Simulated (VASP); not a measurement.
Input of a VASP 6.6.1 run:

INCAR

```
SYSTEM = BeTe3
ALGO = Normal ; EDIFF = 1E-6
EDIFFG = -0.01 ; ENCUT = 600
GGA = PE ; IBRION = 2
ISIF = 3 ; ISMEAR = 0
LASPH = .True. ; LCHARG = .False.
LREAL = .False. ; LWAVE = .False.
NELM = 100 ; NSW = 100
PREC = Accurate ; SIGMA = 0.1
```

KPOINTS

```
k-points
0
Gamma
  12 12 6
  0 0 0
```

File POSCAR:

```
BeTe3
1.0
    3.6789569200      0.0000000000      0.0000000000
   -1.8394784600      3.1860701522      0.0000000000
    0.0000000000      0.0000000000      8.7907455848
Be Te
1 3
Direct
    0.0000000000      0.0000000000      0.0000000000
    0.0000000000      0.0000000000      0.5000000000
    0.6666666667      0.3333333333      0.1688348953
    0.6666666667      0.3333333333      0.8311651047
```

Potentials or basis: VASP PAW PBE potentials, release 64 (Be, Te).

Command:

```console
$ cat potpaw_PBE.64/Be/POTCAR potpaw_PBE.64/Te/POTCAR > POTCAR
$ mpirun -np 1 vasp_std > vasp.out
```

(1) Predict the relaxed volume.

(2) What does it give for the space group after relaxing (to 0.1 Å)?

(3) Estimate the relaxed cell.

Results:

(1) 25.41 Å³/atom.

(2) P-6m2 (No. 187).

(3) a = 3.684 Å, b = 3.684 Å, c = 8.648 Å, α = 90.00°, β = 90.00°, γ = 120.00°.

The PBE cell relaxation behind this (4 atoms in its input) took 6.9 min on one MPI rank of Intel Xeon 8481C. The host was shared, so the time is rough.
